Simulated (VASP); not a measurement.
# Si7Ni5 (P-43m) in VASP: single point with PBEsol

Aim: the single point of Si7Ni5 with PBEsol.

Program: VASP 6.6.1. These are calculated values, not measurements. Logs are shortened: lines on timing, memory, paths and dates and some standing lists are left out, and cuts for length are marked.

## Step 1: The cell of the first run

The structure is cubic, space group P-43m (No. 215). Conventional cell: a = 5.349 Å, b = 5.349 Å, c = 5.349 Å, α = 90.00°, β = 90.00°, γ = 90.00°. Ni (site symmetry 3m) has 7 Si at 2.25 to 2.34 Å and 1 Ni at 2.38 Å within 3.0 Å. Within 3.1 Å of Ni (site symmetry -43m) lie 4 Ni at 2.38 Å and 6 Si at 2.67 Å. Si (site symmetry -43m) has 4 Ni at 2.25 Å and 6 Si at 2.67 Å within 3.0 Å. Within 3.0 Å of Si (site symmetry -42m) lie 4 Ni at 2.30 Å and 6 Si at 2.67 Å. Si (site symmetry -42m) has 6 Ni at 2.34 to 2.67 Å and 4 Si at 2.67 Å within 3.1 Å.

## Step 2: Single point, PBEsol

Input file INCAR:

```
PREC = Accurate
ENCUT = 520
EDIFF = 1E-6
ISMEAR = 1
SIGMA = 0.1
LREAL = False
LASPH = True
NELM = 100
ALGO = Normal
ISIF = 2
LWAVE = False
LCHARG = False
GGA = PS
NBANDS = 51
```

Input file KPOINTS:

```
regular mesh
0
Gamma
  8 8 8
```

Input file POSCAR:

```
Si7Ni5
1.0
    5.3493825144      0.0000000000      0.0000000000
    0.0000000000      5.3493825144      0.0000000000
    0.0000000000      0.0000000000      5.3493825144
Ni Si
5 7
Direct
   -0.0071680707     -0.0071680707     -0.0071680707
   -0.0071680707      0.5071680707      0.5071680707
    0.5071680707     -0.0071680707      0.5071680707
    0.5071680707      0.5071680707     -0.0071680707
    0.2500000000      0.2500000000      0.2500000000
    0.7500000000      0.7500000000      0.7500000000
    0.2500000000      0.7500000000      0.7500000000
    0.7500000000      0.2500000000      0.2500000000
    0.7500000000      0.2500000000      0.7500000000
    0.2500000000      0.7500000000      0.2500000000
    0.7500000000      0.7500000000      0.2500000000
    0.2500000000      0.2500000000      0.7500000000
```

Potentials or basis: VASP PAW PBE potentials, release 64 (Ni, Si).

Command:

```console
cat potpaw_PBE.64/Ni/POTCAR potpaw_PBE.64/Si/POTCAR > POTCAR
mpirun -np 1 vasp_std > vasp.out
```

OUTCAR:

```text
PREC = Accurate
   ENCUT = 520
   EDIFF = 1E-6
   ISMEAR = 1
   LREAL = False
   LASPH = True
   NELM = 100
   ISIF = 2
   GGA = PS

 ion  position               nearest neighbor table
   1  0.993  0.993  0.993-   6 2.25   7 2.30   9 2.30  11 2.30  10 2.34   8 2.34  12 2.34   5 2.38

   2  0.993  0.507  0.507-   6 2.25   7 2.30   9 2.30  11 2.30  10 2.34   8 2.34  12 2.34   5 2.38

   3  0.507  0.993  0.507-   6 2.25   7 2.30   9 2.30  11 2.30  10 2.34   8 2.34  12 2.34   5 2.38
[... 5 lines left out ...]
   6  0.750  0.750  0.750-   1 2.25   2 2.25   3 2.25   4 2.25   7 2.67   9 2.67  11 2.67  11 2.67
                             9 2.67   7 2.67
   7  0.250  0.750  0.750-   1 2.30   2 2.30   3 2.30   4 2.30   6 2.67  10 2.67  12 2.67  10 2.67
                            12 2.67   6 2.67
   8  0.750  0.250  0.250-   1 2.34   2 2.34   3 2.34   4 2.34   5 2.67   9 2.67  11 2.67   9 2.67
                            11 2.67   5 2.67
   9  0.750  0.250  0.750-   1 2.30   2 2.30   3 2.30   4 2.30   6 2.67   8 2.67  12 2.67   8 2.67
                             6 2.67  12 2.67
  10  0.250  0.750  0.250-   1 2.34   2 2.34   3 2.34   4 2.34   5 2.67   7 2.67  11 2.67   7 2.67
                             5 2.67  11 2.67
  11  0.750  0.750  0.250-   1 2.30   2 2.30   3 2.30   4 2.30   6 2.67   8 2.67  10 2.67   6 2.67
                             8 2.67  10 2.67
  12  0.250  0.250  0.750-   1 2.34   2 2.34   3 2.34   4 2.34   5 2.67   7 2.67   9 2.67   5 2.67
                             7 2.67   9 2.67

  LATTYP: Found a simple cubic cell.
 ALAT       =     5.3493825144

  Lattice vectors:

 A1 = (   5.3493825144,   0.0000000000,   0.0000000000)
 A2 = (   0.0000000000,   5.3493825144,   0.0000000000)
 A3 = (   0.0000000000,   0.0000000000,   5.3493825144)

Analysis of symmetry for initial positions (statically):
=====================================================================
 Subroutine PRICEL returns:
 Original cell was already a primitive cell.

 Routine SETGRP: Setting up the symmetry group for a
 simple cubic supercell.

 Subroutine GETGRP returns: Found 24 space group operations
 (whereof  6 operations were pure point group operations)
 out of a pool of 48 trial point group operations.

The static configuration has the point symmetry C_3v.
 The point group associated with its full space group is T_d .

Analysis of symmetry for dynamics (positions and initial velocities):
=====================================================================
 Subroutine PRICEL returns:
 Original cell was already a primitive cell.

 Routine SETGRP: Setting up the symmetry group for a
 simple cubic supercell.

 Subroutine GETGRP returns: Found 24 space group operations
 (whereof  6 operations were pure point group operations)
 out of a pool of 48 trial point group operations.

The dynamic configuration has the point symmetry C_3v.
 The point group associated with its full space group is T_d .

 Subroutine INISYM returns: Found 24 space group operations
 (whereof  6 operations are pure point group operations),
 and found     1 'primitive' translations

----------------------------------------------------------------------------------------

                                     Primitive cell

  volume of cell :     153.0774

  direct lattice vectors                    reciprocal lattice vectors
     5.349382514  0.000000000  0.000000000     0.186937464  0.000000000  0.000000000
     0.000000000  5.349382514  0.000000000     0.000000000  0.186937464  0.000000000
     0.000000000  0.000000000  5.349382514     0.000000000  0.000000000  0.186937464

  length of vectors
     5.349382514  5.349382514  5.349382514     0.186937464  0.186937464  0.186937464

  position of ions in fractional coordinates (direct lattice)
     0.992831929  0.992831929  0.992831929
     0.992831929  0.507168071  0.507168071
     0.507168071  0.992831929  0.507168071
     0.507168071  0.507168071  0.992831929
     0.250000000  0.250000000  0.250000000
     0.750000000  0.750000000  0.750000000
     0.250000000  0.750000000  0.750000000
     0.750000000  0.250000000  0.250000000
     0.750000000  0.250000000  0.750000000
     0.250000000  0.750000000  0.250000000
     0.750000000  0.750000000  0.250000000
     0.250000000  0.250000000  0.750000000

  ion indices of the primitive-cell ions
   primitive index   ion index
                 1           1
                 2           2
                 3           3
                 4           4
                 5           5
                 6           6
                 7           7
                 8           8
                 9           9
                10          10
                11          11
                12          12

----------------------------------------------------------------------------------------

 KPOINTS: regular mesh

Automatic generation of k-mesh.
 Grid dimensions read from file:
 generate k-points for:    8    8    8

 Generating k-lattice:

  Cartesian coordinates                     Fractional coordinates (reciprocal lattice)
     0.023367183  0.000000000  0.000000000     0.125000000  0.000000000  0.000000000
     0.000000000  0.023367183  0.000000000     0.000000000  0.125000000  0.000000000
     0.000000000  0.000000000  0.023367183     0.000000000  0.000000000  0.125000000

  Length of vectors
     0.023367183  0.023367183  0.023367183

  Shift w.r.t. Gamma in fractional coordinates (k-lattice)
     0.000000000  0.000000000  0.000000000

 Subroutine IBZKPT returns following result:
 ===========================================

 Found     35 irreducible k-points:

 Following reciprocal coordinates:
            Coordinates               Weight
  0.000000  0.000000  0.000000      1.000000
  0.125000  0.000000  0.000000      6.000000
  0.250000  0.000000  0.000000      6.000000
  0.375000  0.000000  0.000000      6.000000
  0.500000  0.000000  0.000000      3.000000
  0.125000  0.125000  0.000000     12.000000
[... 16 lines left out ...]
  0.375000  0.375000  0.125000     24.000000
  0.500000  0.375000  0.125000     24.000000
 [... further k-points ...]
   k-points           NKPTS =     35   k-points in BZ     NKDIM =     35   number of bands    NBANDS=     51
   number of dos      NEDOS =    301   number of ions     NIONS =     12
   total plane-waves  NPLWV =  64000
   dimension x,y,z NGX =    40 NGY =   40 NGZ =   40
   dimension x,y,z NGXF=    80 NGYF=   80 NGZF=   80
   ions per type =               5   7
   NGX,Y,Z   is equivalent  to a cutoff of  12.43, 12.43, 12.43 a.u.
   NGXF,Y,Z  is equivalent  to a cutoff of  24.86, 24.86, 24.86 a.u.
 SYSTEM =  unknown system
   PREC   = accura    normal or accurate (medium, high low for compatibility)
   ISTART =      0    job   : 0-new  1-cont  2-samecut
   ICHARG =      2    charge: 1-file 2-atom 10-const
   ISPIN  =      1    spin polarized calculation?
   LNONCOLLINEAR =      F non collinear calculations
   LSORBIT =      F    spin-orbit coupling
   LASPH  =      T    aspherical Exc in radial PAW
   ENCUT  =  520.0 eV  38.22 Ry    6.18 a.u.   9.95  9.95  9.95*2*pi/ulx,y,z
   NELM   =    100;   NELMIN=  2; NELMDL= -5     # of ELM steps
   EDIFF  = 0.1E-05   stopping-criterion for ELM
   LREAL  =      F    real-space projection
   EDIFFG = 0.1E-04   stopping-criterion for IOM
   NSW    =      0    number of steps for IOM
   IBRION =     -1    ionic relax: 0-MD 1-quasi-New 2-CG
   NFREE  =      0    steps in history (QN), initial steepest desc. (CG)
   ISIF   =      2    stress and relaxation
   ISYM   =      2    0-nonsym 1-usesym 2-fastsym
   POTIM  = 0.5000    time-step for ionic-motion
   TEBEG  =    0.0;   TEEND  =   0.0 temperature during run
   PSTRESS=    0.0 pullay stress
   NELECT =      78.0000    total number of electrons
   NUPDOWN=      -1.0000    fix difference up-down
   EMIN   =  10.00;   EMAX   =-10.00  energy-range for DOS
   EFERMI =   0.00;   METHOD = LEGACY
   ISMEAR =     1;   SIGMA  =   0.10  broadening in eV -4-tet -1-fermi 0-gaus
   EFERMI_NEDOS =   21; number of points for ismear=-14 and -15
   IALGO  =     38    algorithm
   IMIX   =      4    mixing-type and parameters
     AMIX     =   0.40;   BMIX     =  1.00
     AMIX_MAG =   1.60;   BMIX_MAG =  1.00
  volume/ion in A,a.u.               =      12.76        86.08
  Fermi-wavevector in a.u.,A,eV,Ry     =   1.307583  2.470974 23.262890  1.709774
  Thomas-Fermi vector in A             =   2.438308
   LORBIT       =      0    0 simple, 1 ext, 2 COOP (PROOUT), +10 PAW based schemes
   GGA     = PS    functional components
   LHFCALC =     F    Hartree Fock is set to
   AEXX    =    0.0000 exact exchange contribution
   IVDW    =     0    specifies the selected vdW correction
   LEPSILON=     F    determine dielectric tensor
   LRPA    =     F    only Hartree local field effects (RPA)
 non-spin polarized calculation
 Methfessel and Paxton  Order N= 1 SIGMA  =   0.10
  energy-cutoff  :      520.00
  volume of cell :      153.08
 maximum number of plane-waves:      4224
 NGX is ok and might be reduce to    40

 number of electron      78.0000027 magnetization

 Free energy of the ion-electron system (eV)
  ---------------------------------------------------
  ext. energy  EPLUGINS =         0.00000000
  ---------------------------------------------------
  free energy    TOTEN  =       -76.05065798 eV

  energy without entropy =      -76.05067792  energy(sigma->0) =      -76.05066463

 E-fermi :  10.0178     XC(G=0): -11.9147

 val. band max:       10.0145775558   @ k =   0.2500   0.2500   0.0000
 cond. band min:      10.0216334533   @ k =   0.3750   0.3750   0.3750
 fundamental gap:      0.0070558975
 Fermi energy:        10.0178004069

 k-point     1 :       0.0000    0.0000    0.0000
  band No.  band energies     occupation
      1      -3.4014      2.00000
      2       0.4500      2.00000
      3       0.4500      2.00000
      4       1.3634      2.00000
      5       2.4181      2.00000
      6       2.4181      2.00000
[... 1285 lines left out ...]
     50      15.2141      0.00000
     51      15.3497      0.00000

 [... further k-points ...]

------------------------ aborting loop because EDIFF is reached ----------------------------------------

  FORCE on cell =-STRESS in cart. coord.  units (eV):
  Direction    XX          YY          ZZ          XY          YZ          ZX
  --------------------------------------------------------------------------------------
  -------------------------------------------------------------------------------------
  Total        0.0554077      0.0554077      0.0554077     -0.0000000     -0.0000000     -0.0000000
  in kB        0.5799222      0.5799222      0.5799222     -0.0000000     -0.0000000     -0.0000000
  external PRESSURE =       0.5799222 kB  Pullay stress =       0.0000000 kB

 VOLUME and BASIS-vectors are now :
 -----------------------------------------------------------------------------
  energy-cutoff  :      520.00
  volume of cell :      153.08
      direct lattice vectors                 reciprocal lattice vectors
     5.349382514  0.000000000  0.000000000     0.186937464  0.000000000  0.000000000
     0.000000000  5.349382514  0.000000000     0.000000000  0.186937464  0.000000000
     0.000000000  0.000000000  5.349382514     0.000000000  0.000000000  0.186937464

 POSITION                                       TOTAL-FORCE (eV/Angst)
 -----------------------------------------------------------------------------------
      5.31104      5.31104      5.31104         0.009870      0.009870      0.009870
      5.31104      2.71304      2.71304         0.009870     -0.009870     -0.009870
      2.71304      5.31104      2.71304        -0.009870      0.009870     -0.009870
      2.71304      2.71304      5.31104        -0.009870     -0.009870      0.009870
      1.33735      1.33735      1.33735         0.000000      0.000000      0.000000
      4.01204      4.01204      4.01204         0.000000     -0.000000      0.000000
      1.33735      4.01204      4.01204         0.000000     -0.000000      0.000000
      4.01204      1.33735      1.33735         0.000000      0.000000      0.000000
      4.01204      1.33735      4.01204         0.000000     -0.000000      0.000000
      1.33735      4.01204      1.33735         0.000000     -0.000000      0.000000
      4.01204      4.01204      1.33735         0.000000     -0.000000      0.000000
      1.33735      1.33735      4.01204         0.000000      0.000000      0.000000
 -----------------------------------------------------------------------------------
    total drift:                                0.000000      0.000000      0.000000

  FREE ENERGIE OF THE ION-ELECTRON SYSTEM (eV)
  ---------------------------------------------------
  free  energy   TOTEN  =       -76.0506579799 eV

  energy  without entropy=      -76.0506779185  energy(sigma->0) =      -76.05066463
```

It took 4.4 min on 1 thread of AMD EPYC 7R13 (Zen 3), shared host; peak memory 0.33 GiB.

What came out:

| Quantity | Value |
| --- | --- |
| Free energy | -76.0507 eV |
| Pressure | 0.1 GPa |
| Largest force | 0.017 eV/Å |
| Band gap on the k mesh | zero (bands 39 and 40 overlap by 0.78 eV) |

Forces on the atoms (eV/Å):
```
Ni   0.010  0.010  0.010
Ni   0.010 -0.010 -0.010
Ni  -0.010  0.010 -0.010
Ni  -0.010 -0.010  0.010
Ni   0.000  0.000  0.000
Si   0.000  0.000  0.000
Si   0.000  0.000  0.000
Si   0.000  0.000  0.000
Si   0.000  0.000  0.000
Si   0.000  0.000  0.000
Si   0.000  0.000  0.000
Si   0.000  0.000  0.000
```

Caveat: the PAW data sets were made with another functional, which shifts forces and pressure a little.
